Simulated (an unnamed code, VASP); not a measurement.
# Two plane-wave programs on Ti3SiPd2

INCAR

```
PREC     = Accurate       # precision mode
ENCUT    = 600            # plane-wave cutoff, eV
EDIFF    = 1E-6           # SCF threshold, eV
ISMEAR   = 0              # smearing method
SIGMA    = 0.1            # smearing width, eV
LREAL    = F              # projectors in reciprocal space
LASPH    = T              # aspherical terms in the spheres
NELM     = 60             # most SCF steps
ALGO     = Fast           # electronic algorithm
ISIF     = 3              # what is computed and relaxed
LWAVE    = F              # write WAVECAR
LCHARG   = F              # write CHGCAR
GGA      = PE             # functional
IBRION   = 2              # ionic algorithm
NSW      = 100            # ionic steps
EDIFFG   = -0.01          # ionic threshold
```

KPOINTS

```
Automatic mesh
0
Gamma
  12 12 4
```

The input POSCAR:

```
Ti3SiPd2
1.0
    2.8326181092      0.0000000000      0.0000000000
    0.0000000000      2.8326181092      0.0000000000
    0.0000000000      0.0000000000     11.3620014572
Ti Si Pd
3 1 2
Direct
    0.5000000000      0.5000000000      0.1576138224
    0.5000000000      0.5000000000      0.5000000000
    0.5000000000      0.5000000000      0.8423861776
    0.0000000000      0.0000000000      0.0000000000
    0.0000000000      0.0000000000      0.3325302471
    0.0000000000      0.0000000000      0.6674697529
```

Input for the unnamed code:

```yaml
crystal:
  lattice:
    - [2.8326181092, 0.0, 0.0]
    - [0.0, 2.8326181092, 0.0]
    - [0.0, 0.0, 11.3620014572]
  atoms:
    - { symbol: Ti, position: [0.5, 0.5, 0.1576138224] }
    - { symbol: Ti, position: [0.5, 0.5, 0.5] }
    - { symbol: Ti, position: [0.5, 0.5, 0.8423861776] }
    - { symbol: Si, position: [0.0, 0.0, 0.0] }
    - { symbol: Pd, position: [0.0, 0.0, 0.3325302471] }
    - { symbol: Pd, position: [0.0, 0.0, 0.6674697529] }
basis:
  ecutwfc: 420
kpoints:
  mp_grid: { grid: [12, 12, 4] }
hamiltonian:
  xc: pbe
scf:
  occupations: { method: gaussian, width: 0.1 }
output:
  forces: true
  stress: true
  eigenvalues: true
  write_density: true
  write_potential: true
  elf: true
  volumetric_format: npy
relax:
  adjacent_minimum: "off"
  f_tol: 0.01
  max_steps: 80
  cell: { stress_tol: 0.05 }
```

Change from the starting cell: species swapped into the Mg3HgAu2 type (P4/mmm, No. 123).

Alike in both runs: task relaxation of cell and atoms; functional PBE; k mesh 12 × 12 × 4; occupations gaussian, width 0.1 eV; no spin polarisation.

|  | VASP | unnamed code |
| --- | --- | --- |
| version | VASP 6.6.1 | unnamed code |
| potentials or method | VASP PAW PBE potentials, release 64 (Ti_sv, Si, Pd) | scalar-relativistic, plane waves, PAW |
| plane-wave cutoff (eV) | 600 | 420 |
| valence electrons in the cell | 60 | 76 |

VASP gave:

```
gap on the k mesh at the Fermi level, each at its own relaxed structure (eV)  : none
relaxed volume (Å³/atom)                                                      : 15.17
relaxed length of the cell vector where the two differ most in proportion (Å) : 2.821
```

**Question.** Which values does the unnamed code return?

**Answer.** gap on the k mesh at the Fermi level, each at its own relaxed structure (eV): none; relaxed volume (Å³/atom): 15.19; relaxed length of the cell vector where the two differ most in proportion (Å): 2.822.

A gap of «none» marks a metal or a gap that the smearing closes. VASP's potentials hold 60 valence electrons a cell and the unnamed code's 76, so a difference there can come from the potentials and not from the codes.

Cost of the runs:

- unnamed code: 46 s of wall time on 1 thread of an Intel Xeon 6975P-C (Granite Rapids), started by `dft run input.yaml --threads 1 --pin off --max-ram 2560MiB --backend cpu --events-out ev --progress --plain --runs-dir out`.

Each time is that of a single run on a shared host, so it is rough. The unnamed code's time covers its whole relaxation, of 4 steps. The unnamed code was a development build. These times show the scale of the cost.
